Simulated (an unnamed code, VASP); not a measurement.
CaVAgO4 in VASP and in the unnamed code

```
Ca V Ag O
1.0
     7.03255    0.00000    0.00000
     0.00000    5.86684    0.00000
     0.00000    0.00000    9.38560
Ca V Ag O
4 4 4 16
Direct
  0.99820 0.25000 0.73270
  0.50180 0.75000 0.23270
  0.49820 0.25000 0.76730
  0.00180 0.75000 0.26730
  0.24132 0.25000 0.39645
  0.25868 0.75000 0.89645
  0.74132 0.25000 0.10355
  0.75868 0.75000 0.60355
  0.21285 0.25000 0.06295
  0.28715 0.75000 0.56295
  0.71285 0.25000 0.43705
  0.78715 0.75000 0.93705
  0.52835 0.25000 0.01796
  0.97165 0.75000 0.51796
  0.02835 0.25000 0.48204
  0.47165 0.75000 0.98204
  0.24210 0.50750 0.78938
  0.25790 0.49250 0.28938
  0.74210 0.99250 0.71062
  0.75790 0.00750 0.21062
  0.75790 0.49250 0.21062
  0.74210 0.50750 0.71062
  0.25790 0.00750 0.28938
  0.24210 0.99250 0.78938
  0.41748 0.25000 0.52276
  0.08252 0.75000 0.02276
  0.91748 0.25000 0.97724
  0.58252 0.75000 0.47724
```

Alike in both runs: task electric field gradients; functional r2SCAN; k mesh 3 × 4 × 3; occupations fermi-dirac, width 0.02 eV; no spin polarisation.

|  | VASP | unnamed code |
| --- | --- | --- |
| version | VASP 6.6.1 | unnamed code |
| potentials or method | VASP PAW PBE potentials, release 64 (Ca_sv, V_sv, Ag, O) | plane-wave PAW, scalar-relativistic |
| plane-wave cutoff (eV) | 520 | 500 |
| valence electrons in the cell | 232 | 264 |

|  | VASP | unnamed code | unnamed code less VASP |
| --- | --- | --- | --- |
| gap on the k mesh at the Fermi level (eV) | 2.46 | 2.50 | +0.033 |
| pressure (GPa) | 0.0 | -1.0 | -0.99 |
| traceless stress, the component that is largest in VASP (GPa) | -0.49 | -0.50 | -0.008 |
| rms of the force components (eV/Å) | 0.085 | 0.156 | +0.0703 |
| size of Vzz on the site where it differs most (V/Å²) | 90.0 | 106.9 | +16.88 |

VASP's potentials were made for PBE, not for r2SCAN. Atom by atom the forces differ by 0.077 eV/Å (rms over components). With one functional, cell and mesh, what is left measures potentials, basis and numerics. VASP's potentials hold 232 valence electrons a cell and the unnamed code's 264, so a difference there can come from the potentials and not from the codes.

Time and hardware:

- unnamed code: 142 s of wall time on 1 thread of an Arm Neoverse V2, started by `dft run input.yaml --threads 1 --pin off --max-ram 3072MiB --backend cpu --events-out ev --progress --plain --runs-dir out`.

Each time is that of a single run on a shared host, so it is rough. A time includes anything else that the run computed. The unnamed code was a development build.
